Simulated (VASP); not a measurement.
Here is a VASP 6.6.1 calculation.

Contents of INCAR:

```
PREC = Accurate ; ENCUT = 520
EDIFF = 1E-6 ; ISMEAR = -1
SIGMA = 0.01 ; LREAL = Auto
LASPH = T ; NELM = 80
ALGO = Normal ; ISIF = 2
LWAVE = F ; LCHARG = F
GGA = PE ; NBANDS = 530
NELECT = 866.0 ; LUSENCCL = F
```

File KPOINTS:

```
Automatic mesh
0
Gamma
  1 1 1
```

File POSCAR:

```
LiAl72O108
1.0
   -7.2118252900     12.4912478100      0.0000000000
  -14.4236505700      0.0000000000      0.0000000000
   -4.8078835200      2.7758328500      8.7484141900
Al O Li
72 108 1
Direct
    0.1178757143      0.1170951901      0.4717626430
    0.0495912892      0.0490447816      0.2783722795
    0.2817762002      0.2846383616      0.2239261834
    0.2156383173      0.2160470635      0.0288228237
    0.1177873695      0.1172920760      0.9719611824
    0.0500510213      0.0487020545      0.7782227558
[... 173 lines left out ...]
    0.9160970630      0.8150393468      0.8754160278
    0.6277316310      0.3388696354     -0.0203079091
```

Potentials or basis: VASP PAW PBE potentials, release 64 (Al, O, Li_sv).

The run is started by

```console
$ cat potpaw_PBE.64/Al/POTCAR potpaw_PBE.64/O/POTCAR potpaw_PBE.64/Li_sv/POTCAR > POTCAR
$ mpirun -np 1 vasp_gam > vasp.out
```

(1) What does it give for the largest force?

Answers

(1) 1.949 eV/Å.

Caveat: the k points lie up to 0.72 Å⁻¹ apart; the cell carries a net charge on a neutralising background, which shifts energy and pressure.

Run time: the PBE single point behind this (181 atoms in its input) took 4.3 min (wall time) on one NVIDIA H100 GPU, with one MPI rank of AMD EPYC 7R13 (Zen 3). The host and GPU were shared with other jobs, which can slow a run.
